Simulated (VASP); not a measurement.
ZnHg3: single point with LDA

Crystal: ZnHg3.

```xyz
4
Lattice="4.5632 0.0000 0.0000 0.0000 4.5632 0.0000 0.0000 0.0000 4.5632" Properties=species:S:1:pos:R:3 pbc="T T T"
Zn    2.2816    2.2816    2.2816
Hg    2.2816    0.0000    0.0000
Hg    0.0000    2.2816    0.0000
Hg    0.0000    0.0000    2.2816
```

* Program: VASP 6.6.1
* Task: single point
* Functional: LDA
* Potentials or basis: VASP PAW LDA potentials, release 64 (Zn, Hg)
* Cutoff: 400 eV
* k mesh: 4 × 4 × 4, shifted
* Occupations: fermi-dirac, width 0.1 eV
* Spin: no spin polarisation
* Dipole correction: no
* k mesh for the DOS: 6 × 6 × 6
* Occupations for the DOS: tetrahedron
* Further INCAR settings: ALGO = Normal; EDIFF = 1e-06

```yaml
Valence_electrons_inside_the_program's_atomic_spheres: Zn 10.59; Hg 10.43
```

Levels at points of the mesh, in eV from the Fermi level:
| k point | band 20 | band 21 | band 22 | band 23 | band 24 | band 25 | band 26 | band 27 | band 28 |
| --- | --- | --- | --- | --- | --- | --- | --- | --- | --- |
| (0.00, 0.00, 0.00) | -5.60 | -5.60 | -0.16 | -0.16 | -0.16 | 0.24 | 0.24 | 0.74 | 6.40 |
| (0.50, 0.00, 0.00) | -6.02 | -5.95 | -5.60 | 0.40 | 0.45 | 2.63 | 2.63 | 2.78 | 2.78 |
| (0.50, 0.50, 0.00) | -6.21 | -4.33 | -3.64 | -3.64 | -3.31 | 3.92 | 4.22 | 4.22 | 4.33 |
| (0.50, 0.50, 0.50) | -5.74 | -1.90 | -1.90 | -1.90 | -1.54 | -1.51 | -1.51 | -1.51 | -1.03 |

Run time: 22 s on 1 thread of Intel Xeon 8481C, on a shared host, peak memory 0.16 GiB.

Caveat: the highest band is partly filled, so the run has too few bands; spin-orbit coupling is left out, which moves the levels of the heavy elements.
